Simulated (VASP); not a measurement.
AlNi, 2 atoms in the cell. Symmetry: Cmmm, No. 65, orthorhombic system. The conventional cell has a = 4.043 Å, b = 4.498 Å, c = 2.869 Å, α = 90.00°, β = 90.00°, γ = 90.00°. Within 3.3 Å of Al (site symmetry mmm) lie 8 Ni at 2.48 to 2.67 Å and 6 Al at 2.87 to 3.02 Å. Within 3.3 Å of Ni (site symmetry mmm) lie 8 Al at 2.48 to 2.67 Å and 6 Ni at 2.87 to 3.02 Å.  This cell differs from its parent crystal: strain +0.1125 x Voigt [0, 1, 0, 0, 0, 0].

* Program: VASP 6.6.1
* Task: single point
* Functional: PBEsol
* Potentials or basis: VASP PAW PBE potentials, release 64 (Al, Ni)
* Cutoff: 520 eV
* k mesh: 20 × 20 × 20
* Occupations: gaussian, width 0.15 eV
* Spin: no spin polarisation
* Dipole correction: no
* Further INCAR settings: ALGO = Fast; EDIFF = 1e-07; NBANDS = 14

Potentials or basis: VASP PAW PBE potentials, release 64 (Al, Ni).

Launch:

```bash
$ cat potpaw_PBE.64/Al/POTCAR potpaw_PBE.64/Ni/POTCAR > POTCAR
$ mpirun -np 1 vasp_std > vasp.out
```

Hardware: 1 thread of Intel(R) Xeon(R) 6975P-C (Granite Rapids), with other jobs on the host.

Problem. Estimate the wall time of this run.

Solution. Wall time 2.3 min on 1 thread of Intel(R) Xeon(R) 6975P-C (Granite Rapids) (shared host), peak memory 0.53 GiB. Counts: scf iterations 18, k points 1221.
